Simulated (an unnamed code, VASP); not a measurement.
**K2OsN2Cl4: VASP beside the unnamed code**

POSCAR

```
K2OsN2Cl4
1.0
   -3.5026420000      3.5026420000      4.3845660000
    3.5026420000     -3.5026420000      4.3845660000
    3.5026420000      3.5026420000     -4.3845660000
Os N K Cl
1 2 2 4
Direct
    0.0000000000      0.0000000000      0.0000000000
    0.2120000000      0.2120000000      0.0000000000
    0.7880000000      0.7880000000      0.0000000000
    0.7500000000      0.2500000000      0.5000000000
    0.2500000000      0.7500000000      0.5000000000
    0.2300000000      0.2300000000      0.4600000000
    0.2300000000      0.7700000000      0.0000000000
    0.7700000000      0.7700000000      0.5400000000
    0.7700000000      0.2300000000      0.0000000000
```

Contents of INCAR.step1:

```
SYSTEM = K2OsN2Cl4
  PREC = Accurate
  ENCUT = 520
  ISMEAR = 0
  SIGMA = 0.1087
  LREAL = .False.
  LASPH = .True.
  NELM = 60
  NBANDS = 42
  GGA = PE
  ALGO = Normal
  EDIFF = 1E-4
  LWAVE = .True.
  LCHARG = .False.
```

The input INCAR.step2:

```
SYSTEM = K2OsN2Cl4
  PREC = Accurate
  ENCUT = 520
  EDIFF = 1E-6
  ISMEAR = 0
  SIGMA = 0.1087
  LREAL = .False.
  LASPH = .True.
  NELM = 60
  ALGO = Normal
  ISIF = 2
  LWAVE = .False.
  LCHARG = .True.
  METAGGA = R2SCAN
  LMIXTAU = .True.
  LELF = .True.
  LVHAR = .True.
  NBANDS = 42
  ISTART = 1
```

The input KPOINTS:

```
regular mesh
0
Gamma
  7 7 7
  0 0 0
```

Input for the unnamed code:

```yaml
crystal:
  lattice:
    - [-3.502642, 3.502642, 4.384566]
    - [3.502642, -3.502642, 4.384566]
    - [3.502642, 3.502642, -4.384566]
  atoms:
    - { symbol: Os, position: [0.0, 0.0, 0.0] }
    - { symbol: "N", position: [0.212, 0.212, 0.0] }
    - { symbol: "N", position: [0.788, 0.788, 0.0] }
    - { symbol: K, position: [0.75, 0.25, 0.5] }
    - { symbol: K, position: [0.25, 0.75, 0.5] }
    - { symbol: Cl, position: [0.23, 0.23, 0.46] }
    - { symbol: Cl, position: [0.23, 0.77, 0.0] }
    - { symbol: Cl, position: [0.77, 0.77, 0.54] }
    - { symbol: Cl, position: [0.77, 0.23, 0.0] }
  symmetry: { tolerance: 0.0003 }
kpoints:
  mp_grid: { grid: [7, 7, 7], shift: [0, 0, 0] }
  band_path:
    path:
      - [0.0, 0.0, 0.0]
      - [0.0, 0.0, 0.5]
      - [0.25, 0.25, 0.25]
      - [0.0, 0.5, 0.0]
      - [0.0, 0.0, 0.0]
      - [0.5, 0.5, -0.5]
      - [0.4095432, 0.5904568, -0.4095432]
      - [-0.4095432, 0.4095432, 0.4095432]
      - [0.0, 0.0, 0.0]
      - [0.0, 0.0, 0.5]
      - [-0.31908639, 0.31908639, 0.5]
    npoints: 6
magnetization:
  spin_polarized: false
scf:
  occupations: { method: gaussian, width: 0.1087 }
  lower_state_search: "off"
  max_iter: 200
hamiltonian:
  pseudopotentials: { kind: paw }
  xc: r2scan
basis:
  ecutwfc: 500
  fft_grid_basis: typed
output:
  forces: true
  stress: true
  eigenvalues: true
  bader: true
  populations: true
  elf: true
  write_potential: true
  volumetric_format: npy
  dos:
    e_range: [-12, 8]
    de: 0.05
    projected: { site_lists: { Cl: [Cl], K: [K], "N": ["N"], Os: [Os] } }
checkpoint:
  read: saved_state
```

Alike in both runs: task single point; functional r2SCAN; k mesh 7 × 7 × 7; occupations gaussian, width 0.1087 eV; no spin polarisation.

|  | VASP | unnamed code |
| --- | --- | --- |
| version | VASP 6.6.1 | unnamed code |
| potentials or method | VASP PAW PBE potentials, release 64 (Os, N, K_sv, Cl) | PAW plane waves |
| plane-wave cutoff (eV) | 520 | 500 |
| valence electrons in the cell | 64 | 72 |

|  | VASP | unnamed code | unnamed code less VASP |
| --- | --- | --- | --- |
| pressure (GPa) | 1.7 | 1.3 | -0.46 |
| traceless stress, the component that is largest in VASP (GPa) | -7.27 | -7.71 | -0.443 |
| rms of the force components (eV/Å) | 0.913 | 0.942 | +0.0294 |

VASP's potentials were made for PBE, not for r2SCAN. Atom by atom the forces differ by 0.109 eV/Å (rms over components). VASP's potentials hold 64 valence electrons a cell and the unnamed code's 72, so a difference there can come from the potentials and not from the codes.

Neither program's run includes spin-orbit coupling.
